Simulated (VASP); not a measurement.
A run of VASP 6.6.1 is set up as follows.

The input INCAR:

```
SYSTEM = Mg
PREC     = Accurate       ! precision mode
ENCUT    = 600            ! plane-wave cutoff, eV
EDIFF    = 1E-6           ! SCF threshold, eV
ISMEAR   = 0              ! smearing method
SIGMA    = 0.1            ! smearing width, eV
LREAL    = .FALSE.        ! projectors in reciprocal space
LASPH    = .TRUE.         ! aspherical terms in the spheres
NELM     = 120            ! most SCF steps
ALGO     = Normal         ! electronic algorithm
ISIF     = 2              ! what is computed and relaxed
LWAVE    = .FALSE.        ! write WAVECAR
LCHARG   = .TRUE.         ! write CHGCAR
GGA      = PS             ! functional
LELF     = .TRUE.         ! ELF
LVHAR    = .TRUE.       
NBANDS   = 7              ! bands
GGA_COMPAT= .FALSE.
```

Contents of KPOINTS:

```
regular mesh
0
G
  16 16 16
  0 0 0
```

The input POSCAR:

```
Mg
1.0
   -1.5012157216      1.5012157216      1.5012157216
    1.5012157216     -1.5012157216      1.5012157216
    1.5012157216      1.5012157216     -1.5012157216
Mg
1
Direct
    0.0000000000      0.0000000000      0.0000000000
```

Potentials or basis: VASP PAW PBE potentials, release 64 (Mg).

Command:

```console
$ cat potpaw_PBE.64/Mg/POTCAR > POTCAR
$ mpirun -np 1 vasp_std > vasp.out
```

Question: Estimate the pressure.

Answer: 50.7 GPa.

Question: Predict the band gap on the k mesh.

Answer: Zero (bands 1 and 2 overlap by 4.86 eV).

Caveat: the cell stands under pressure; the PAW data sets were made with another functional, which shifts forces and pressure a little.

Time and hardware: the PBEsol single point behind this took 18 s of wall time on one MPI rank of Intel Xeon (Emerald Rapids). The host was shared with other jobs.
